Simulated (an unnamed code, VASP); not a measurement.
**Si in VASP and in the unnamed code**

```
CELL_PARAMETERS angstrom
5.46976 0.00000 0.00000
-2.73488 8.20464 0.00000
0.00000 0.00000 28.92732
ATOMIC_POSITIONS crystal
Si 0.19535 0.17141 0.29861
Si 0.00375 0.37189 0.27844
Si 0.69218 0.67239 0.28470
Si 0.62666 0.26037 0.32376
Si 0.29049 0.59020 0.32251
Si 0.93074 0.91392 0.32461
Si 0.76153 0.08105 0.37143
Si 0.45730 0.42607 0.37270
Si 0.12758 0.75733 0.37149
Si 0.09746 0.25356 0.41710
Si 0.79367 0.59152 0.41908
Si 0.45651 0.91832 0.42276
Si 0.27229 0.09053 0.46408
Si 0.93750 0.41889 0.46692
Si 0.63720 0.75436 0.46893
Si 0.54655 0.29427 0.50926
Si 0.29418 0.57605 0.51085
Si 0.03743 0.86914 0.50883
```

Alike in both runs: task single point; functional PBE; k mesh 7 × 5 × 1; occupations gaussian, width 0.1 eV; no spin polarisation.

```csv
,VASP,unnamed code
version,VASP 6.6.1,unnamed code
potentials or method,"VASP PAW PBE potentials, release 64 (Si)","scalar-relativistic, plane waves, PAW"
plane-wave cutoff (eV),520,420
valence electrons in the cell,72,72
```

The unnamed code gave:

| Item | Value |
| --- | --- |
| gap on the k mesh at the Fermi level (eV) | none |
| rms of the force components (eV/Å) | 0.213 |

Which values does VASP return?

gap on the k mesh at the Fermi level (eV): none; rms of the force components (eV/Å): 0.212.

Atom by atom the forces differ by 0.003 eV/Å (rms over components). A gap of «none» marks a metal or a gap that the smearing closes. The functional is the same, so the differences come from potentials, cutoffs and numerics. The unnamed code's warnings: xc potential rough in thin density.

Time and hardware:

- unnamed code: 48 s of wall time on 8 threads of an Intel Xeon at 2.5 GHz (Skylake/Cascade Lake), started by `dft run input.yaml --threads 8 --pin off --max-ram 20480MiB --backend cpu --events-out ev --progress --plain --runs-dir out`.

Each run was timed once on a host shared with other jobs, which can slow it. A run may also have computed things that aren't shown. The unnamed code was a development build. These times show the scale of the cost.
